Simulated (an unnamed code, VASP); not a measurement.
# Two plane-wave programs on GaO2

```
CELL_PARAMETERS angstrom
4.17020 0.00000 0.00000
0.00000 4.17060 0.00000
0.00000 0.00000 2.81552
ATOMIC_POSITIONS crystal
Ga 0.00000 0.00000 0.50000
Ga 0.50000 0.50000 0.00000
O 0.29893 0.29897 0.50000
O 0.70107 0.70103 0.50000
O 0.20107 0.79897 0.00000
O 0.79893 0.20103 0.00000
```

Alike in both runs: task single point; functional PBE; k mesh 4 × 4 × 6; occupations gaussian, width 0.1 eV; no spin polarisation.

```csv
,VASP,unnamed code
version,VASP 6.6.1,unnamed code
potentials or method,"VASP PAW PBE potentials, release 64 (Ga_d, O), cutoff 520 eV","scalar-relativistic, plane waves, PAW"
valence electrons in the cell,50,50
```

VASP gave:

- gap on the k mesh at the Fermi level (eV): none
- rms of the force components (eV/Å): 0.241

Task: Which values does the unnamed code return?

Result: gap on the k mesh at the Fermi level (eV): none; rms of the force components (eV/Å): 0.264.

Atom by atom the forces differ by 0.022 eV/Å (rms over components). A gap of «none» marks a metal or a gap that the smearing closes.

The k mesh is coarse, so the values compare programs but aren't converged.

Cost of the runs:

|  | VASP | unnamed code |
| --- | --- | --- |
| wall time | not given | 2.7 s |
| run on | 1 core | 1 thread |
| processor | Intel Xeon Platinum 8375C (Ice Lake) | Arm Neoverse V2 |
| launch command | `mpirun -np 1 vasp_std > vasp.out` | `dft run input.yaml --threads 1 --pin off --max-ram 2560MiB --backend cpu --events-out ev --progress --plain --runs-dir out` |

Each run was timed once on a shared host, so it is rough. A run may also have computed things that aren't shown. The unnamed code was a development build. These times show the scale of the cost.
